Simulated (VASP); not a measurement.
A run of VASP 6.6.1 is set up as follows.

The input INCAR:

```
SYSTEM = Li2SbMo3
PREC     = Accurate       ! precision mode
ENCUT    = 600            ! plane-wave cutoff, eV
EDIFF    = 1E-6           ! SCF threshold, eV
ISMEAR   = 0              ! smearing method
SIGMA    = 0.1            ! smearing width, eV
LREAL    = .False.        ! projectors in reciprocal space
LASPH    = .True.         ! aspherical terms in the spheres
NELM     = 80             ! most SCF steps
ALGO     = Fast           ! electronic algorithm
ISIF     = 3              ! what is computed and relaxed
LWAVE    = .False.        ! write WAVECAR
LCHARG   = .False.        ! write CHGCAR
GGA      = PE             ! functional
IBRION   = 2              ! ionic algorithm
NSW      = 100            ! ionic steps
EDIFFG   = -0.01          ! ionic threshold
```

File KPOINTS:

```
regular mesh
0
Gamma
  12 12 4
  0 0 0
```

POSCAR

```
Li2SbMo3
1.0
    4.8088886176      0.0000000000      0.0000000000
   -2.4044443088      4.1646197068      0.0000000000
    0.0000000000      0.0000000000     10.9358205680
Li Sb Mo
2 1 3
Direct
    0.0000000000      0.0000000000      0.2504406924
    0.0000000000      0.0000000000      0.7495593076
    0.0000000000      0.0000000000      0.5000000000
    0.1722279444      0.8277720556      0.0000000000
    0.1722279444      0.3444558888      0.0000000000
    0.6555441112      0.8277720556      0.0000000000
```

Potentials or basis: VASP PAW PBE potentials, release 64 (Li_sv, Sb, Mo_sv).

Run with:

```console
$ cat potpaw_PBE.64/Li_sv/POTCAR potpaw_PBE.64/Sb/POTCAR potpaw_PBE.64/Mo_sv/POTCAR > POTCAR
$ mpirun -np 1 vasp_std > vasp.out
```

Task: Estimate the relaxed cell.

Result: a = 4.813 Å, b = 4.813 Å, c = 10.977 Å, α = 90.00°, β = 90.00°, γ = 120.00°.

Task: What does it give for the band gap on the k mesh?

Result: Zero (an odd number of electrons rules out a gap without spin polarisation).

Task: What does it give for the space group after relaxing (to 0.1 Å)?

Result: P-6m2 (No. 187).

The path:
```csv
step,energy change (eV),largest force (eV/Å),pressure (GPa),volume (Å³)
1,0.0000,0.4670,0.36,219.01
2,-0.0173,0.1015,-0.39,221.59
3,-0.0174,0.1287,-0.32,221.38
4,-0.0232,0.0163,0.04,219.73
5,-0.0232,0.0164,0.03,219.74
6,-0.0233,0.0148,0.01,219.94
7,-0.0234,0.0134,-0.01,220.08
8,-0.0234,0.0103,-0.03,220.37
9,-0.0234,0.0103,-0.02,220.27
10,-0.0234,0.0075,0.01,220.18
```

Caveat: the cutoff is under 1.25 times the usual one of these potentials, so pressure, stress and relaxed cells hold a basis-set (Pulay) error; spin-orbit coupling is left out, which moves the levels of the heavy elements.

Timing: the PBE cell relaxation behind this (6 atoms in its input) needed 1.8 h of wall time on one MPI rank of Intel Xeon 6975P-C (Granite Rapids). The host was shared, so the time is rough.
